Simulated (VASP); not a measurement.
# NbFe2N3 (Amm2) in VASP: notebook, part 2 of 2

VASP 6.6.1.

### 3 Single point, PBE

The input, INCAR:

```
ALGO = Normal
EDIFF = 1E-6
ENCUT = 700
GGA = PE
GGA_COMPAT = False
ISIF = 2
ISMEAR = 0
LASPH = True
LCHARG = False
LREAL = False
LWAVE = False
NBANDS = 39
NELM = 120
PREC = Accurate
SIGMA = 0.1
```

The input, KPOINTS:

```
k-points
0
Gamma
  6 4 4
```

The input, POSCAR:

```
NbFe2N3
1.0
    2.8570425319      0.0000000000      0.0000000000
    0.0000000000      4.0929552555      3.4209108376
    0.0000000000     -4.0929552555      3.4209108376
Nb Fe N
1 2 3
Direct
    0.5000000000      0.2245183601      0.2245183601
    0.0000000000      0.2521402194      0.6710895135
    0.0000000000      0.6710895135      0.2521402194
    0.0000000000      0.4753927257      0.4753927257
    0.0000000000      0.3828508263      0.9929775605
    0.0000000000      0.9929775605      0.3828508263
```

Potentials or basis: VASP PAW PBE potentials, release 64 (Nb_sv, Fe_sv, N).

The run is started by

```sh
$ cat potpaw_PBE.64/Nb_sv/POTCAR potpaw_PBE.64/Fe_sv/POTCAR potpaw_PBE.64/N/POTCAR > POTCAR
$ mpirun -np 1 vasp_std > vasp.out
```

OUTCAR:

```text
EDIFF = 1E-6
   ENCUT = 700
   GGA = PE
   ISIF = 2
   ISMEAR = 0
   LASPH = True
   LREAL = False
   NELM = 120
   PREC = Accurate

 ion  position               nearest neighbor table
   1  0.500  0.225  0.225-   5 2.16   6 2.16   5 2.16   6 2.16   4 2.23   4 2.23   3 2.76   3 2.76
                             2 2.76   2 2.76
   2  0.000  0.252  0.671-   4 1.72   5 1.73   6 1.88   1 2.76   1 2.76
   3  0.000  0.671  0.252-   4 1.72   6 1.73   5 1.88   1 2.76   1 2.76
   4  0.000  0.475  0.475-   2 1.72   3 1.72   1 2.23   1 2.23
   5  0.000  0.383  0.993-   2 1.73   3 1.88   1 2.16   1 2.16
   6  0.000  0.993  0.383-   3 1.73   2 1.88   1 2.16   1 2.16

  LATTYP: Found a base centered orthorhombic cell.
 ALAT       =     6.8418216752
 B/A-ratio  =     1.1964518954
 C/A-ratio  =     0.4175850625

  Lattice vectors:

 A1 = (   0.0000000000,   4.0929552555,   3.4209108376)
 A2 = (   0.0000000000,  -4.0929552555,   3.4209108376)
 A3 = (   2.8570425319,   0.0000000000,   0.0000000000)

Analysis of symmetry for initial positions (statically):
=====================================================================
 Subroutine PRICEL returns:
 Original cell was already a primitive cell.

 Routine SETGRP: Setting up the symmetry group for a
 base centered orthorhombic supercell.

 Subroutine GETGRP returns: Found  4 space group operations
 (whereof  4 operations were pure point group operations)
 out of a pool of  8 trial point group operations.

The static configuration has the point symmetry C_2v.

Analysis of symmetry for dynamics (positions and initial velocities):
=====================================================================
 Subroutine PRICEL returns:
 Original cell was already a primitive cell.

 Routine SETGRP: Setting up the symmetry group for a
[... 132 lines left out ...]
   IMIX   =      4    mixing-type and parameters
     AMIX     =   0.40;   BMIX     =  1.00
     AMIX_MAG =   1.60;   BMIX_MAG =  1.00
  volume/ion in A,a.u.               =      13.33        89.99
  Fermi-wavevector in a.u.,A,eV,Ry     =   1.487362  2.810707 30.099442  2.212247
  Thomas-Fermi vector in A             =   2.600532
   LORBIT       =      0    0 simple, 1 ext, 2 COOP (PROOUT), +10 PAW based schemes
   GGA     = PE    functional components
   LHFCALC =     F    Hartree Fock is set to
   AEXX    =    0.0000 exact exchange contribution
   IVDW    =     0    specifies the selected vdW correction
   LEPSILON=     F    determine dielectric tensor
   LRPA    =     F    only Hartree local field effects (RPA)
 non-spin polarized calculation
 Gauss-broadening in eV      SIGMA  =   0.10
  energy-cutoff  :      700.00
  volume of cell :       80.01
 maximum number of plane-waves:      3388
 NGX is ok and might be reduce to    28
   NGX = 13   NGY = 23   NGZ = 23

 number of electron      59.9999997 magnetization

 Free energy of the ion-electron system (eV)
  ---------------------------------------------------
  ext. energy  EPLUGINS =         0.00000000
  ---------------------------------------------------
  free energy    TOTEN  =       -51.99708195 eV

  energy without entropy =      -51.96593426  energy(sigma->0) =      -51.98150811

 E-fermi :   6.5646     XC(G=0): -10.7856

 val. band max:        6.5464144548   @ k =   0.0000   0.5000   0.0000
 cond. band min:       6.5775090572   @ k =   0.5000   0.5000   0.0000
 fundamental gap:      0.0310946024
 Fermi energy:         6.5646466785

 k-point     1 :       0.0000    0.0000    0.0000
  band No.  band energies     occupation
      1     -80.7494      2.00000
      2     -80.7487      2.00000
      3     -48.7999      2.00000
      4     -47.3025      2.00000
      5     -47.2989      2.00000
      6     -46.7661      2.00000
[... 997 lines left out ...]
     38      10.9395      0.00000
     39      12.8324      0.00000

 [... further k-points ...]

------------------------ aborting loop because EDIFF is reached ----------------------------------------

  FORCE on cell =-STRESS in cart. coord.  units (eV):
  Direction    XX          YY          ZZ          XY          YZ          ZX
  --------------------------------------------------------------------------------------
  -------------------------------------------------------------------------------------
  Total       -0.2923885     -0.3427087     -0.3992903      0.0000000      0.0000000      0.0000000
  in kB       -5.8552498     -6.8629409     -7.9960199      0.0000000      0.0000000      0.0000000
  external PRESSURE =      -6.9047369 kB  Pullay stress =       0.0000000 kB

 VOLUME and BASIS-vectors are now :
 -----------------------------------------------------------------------------
  energy-cutoff  :      700.00
  volume of cell :       80.01
      direct lattice vectors                 reciprocal lattice vectors
     2.857042532  0.000000000  0.000000000     0.350012290  0.000000000  0.000000000
     0.000000000  4.092955255  3.420910838     0.000000000  0.122161120  0.146159904
     0.000000000 -4.092955255  3.420910838     0.000000000 -0.122161120  0.146159904

 POSITION                                       TOTAL-FORCE (eV/Angst)
 -----------------------------------------------------------------------------------
      1.42852      0.00000      1.53611         0.000000      0.000000      0.007893
      0.00000     -1.71474      3.15829         0.000000     -0.027768      0.001884
      0.00000      1.71474      3.15829         0.000000      0.027768      0.001884
      0.00000      0.00000      3.25255         0.000000      0.000000     -0.012174
      0.00000     -2.49722      4.70659         0.000000      0.007894      0.000257
      0.00000      2.49722      4.70659         0.000000     -0.007894      0.000257
 -----------------------------------------------------------------------------------
    total drift:                               -0.000000      0.000001     -0.003322

  FREE ENERGIE OF THE ION-ELECTRON SYSTEM (eV)
  ---------------------------------------------------
  free  energy   TOTEN  =       -51.9970819466 eV

  energy  without entropy=      -51.9659342639  energy(sigma->0) =      -51.98150811
```

OSZICAR:

```text
N       E                     dE             d eps       ncg     rms          rms(c)
DAV:   1     0.128345560951E+04    0.12835E+04   -0.40281E+04  2184   0.233E+03
DAV:   2     0.836651401009E+02   -0.11998E+04   -0.11682E+04  2184   0.816E+02
DAV:   3    -0.545984128555E+02   -0.13826E+03   -0.13094E+03  3161   0.307E+02
DAV:   4    -0.657511478847E+02   -0.11153E+02   -0.10930E+02  3640   0.928E+01
DAV:   5    -0.663251660531E+02   -0.57402E+00   -0.57017E+00  3543   0.161E+01    0.390E+01
DAV:   6    -0.874575246276E+02   -0.21132E+02   -0.26960E+02  3393   0.173E+02    0.989E+01
DAV:   7    -0.522880858832E+02    0.35169E+02   -0.74685E+01  3080   0.122E+02    0.131E+01
DAV:   8    -0.522305613071E+02    0.57525E-01   -0.15763E+01  3384   0.336E+01    0.647E+00
DAV:   9    -0.520318038160E+02    0.19876E+00   -0.12073E+00  3387   0.124E+01    0.237E+00
DAV:  10    -0.520048725599E+02    0.26931E-01   -0.20350E-01  3499   0.344E+00    0.149E+00
DAV:  11    -0.519967717077E+02    0.81009E-02   -0.57682E-02  3552   0.301E+00    0.528E-01
DAV:  12    -0.519966665046E+02    0.10520E-03   -0.72458E-03  3162   0.101E+00    0.265E-01
DAV:  13    -0.519968519059E+02   -0.18540E-03   -0.10495E-03  3728   0.291E-01    0.182E-01
DAV:  14    -0.519970480817E+02   -0.19618E-03   -0.32084E-04  2849   0.161E-01    0.590E-02
DAV:  15    -0.519970692594E+02   -0.21178E-04   -0.90284E-05  3256   0.118E-01    0.363E-02
DAV:  16    -0.519970785409E+02   -0.92814E-05   -0.15728E-05  2472   0.299E-02    0.125E-02
DAV:  17    -0.519970817948E+02   -0.32539E-05   -0.59246E-06  2344   0.140E-02    0.254E-03
DAV:  18    -0.519970819466E+02   -0.15181E-06   -0.40842E-07  1752   0.755E-03
   1 F= -.51997082E+02 E0= -.51981508E+02  d E =-.311477E-01
```

stdout:

```text
POSCAR found type information on POSCAR NbFeN
 POSCAR found :  3 types and       6 ions
 scaLAPACK will be used
 LDA part: xc-table for (Slater+PW92), standard interpolation
 POSCAR, INCAR and KPOINTS ok, starting setup
 FFT: planning ... GRIDC
 FFT: planning ... GRID_SOFT
 FFT: planning ... GRID
 WAVECAR not read
 entering main loop
```

It took 4.2 min on 1 thread of AMD EPYC 7R43 (Zen 3), shared host; peak memory 0.28 GiB.

Results:

```yaml
Free_energy: -51.9971 eV
Pressure: -0.7 GPa
Largest_force: 0.028 eV/Å
Band_gap_on_the_k_mesh: zero (bands 30 and 31 overlap by 0.69 eV)
```

Forces on the atoms (eV/Å):
```
Nb   0.000  0.000  0.008
Fe   0.000 -0.028  0.002
Fe   0.000  0.028  0.002
N    0.000  0.000 -0.012
N    0.000  0.008  0.000
N    0.000 -0.008  0.000
```

Stress tensor (GPa, compression positive):
```
-0.59  0.00  0.00
 0.00 -0.69  0.00
 0.00  0.00 -0.80
```

Caveat: the k points lie up to 0.37 Å⁻¹ apart, too coarse for converged energies and pressures of a metal; the run has no spin polarisation. With open d or f shells a metallic result of PBE can be an artefact of self-interaction; +U or a hybrid may open a gap.

The gap in the log of VASP goes by the Fermi energy; the results here count the filled bands.